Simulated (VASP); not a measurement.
A run of VASP 6.6.1:

Contents of INCAR:

```
SYSTEM = TlCl
  PREC = Accurate
  ENCUT = 500
  EDIFF = 1E-6
  ISMEAR = -1
  SIGMA = 0.05
  LREAL = .False.
  LASPH = .True.
  NELM = 120
  ALGO = Normal
  ISIF = 2
  LWAVE = .False.
  LCHARG = .True.
  GGA = PS
  LELF = .True.
  LVHAR = .True.
  NBANDS = 17
  GGA_COMPAT = .False.
```

File KPOINTS:

```
Automatic mesh
0
Gamma
  6 6 6
  0 0 0
```

The input POSCAR:

```
TlCl
1.0
    3.8340000000      0.0000000000      0.0000000000
    0.0000000000      3.8340000000      0.0000000000
    0.0000000000      0.0000000000      3.8340000000
Tl Cl
1 1
Direct
    0.0000000000      0.0000000000      0.0000000000
    0.5000000000      0.5000000000      0.5000000000
```

Potentials or basis: VASP PAW PBE potentials, release 64 (Tl_d, Cl).

Command:

```bash
$ cat potpaw_PBE.64/Tl_d/POTCAR potpaw_PBE.64/Cl/POTCAR > POTCAR
$ mpirun -np 1 vasp_std > vasp.out
```

Hardware: 1 thread of Intel(R) Xeon(R) Platinum 8375C CPU @ 2.90GHz (Ice Lake) (shared host).

Estimate the wall time of this run.

It took 11 s on 1 thread of Intel(R) Xeon(R) Platinum 8375C CPU @ 2.90GHz (Ice Lake), with other jobs on the host, peak memory 0.16 GiB. Counts: scf iterations 12, k points 20.
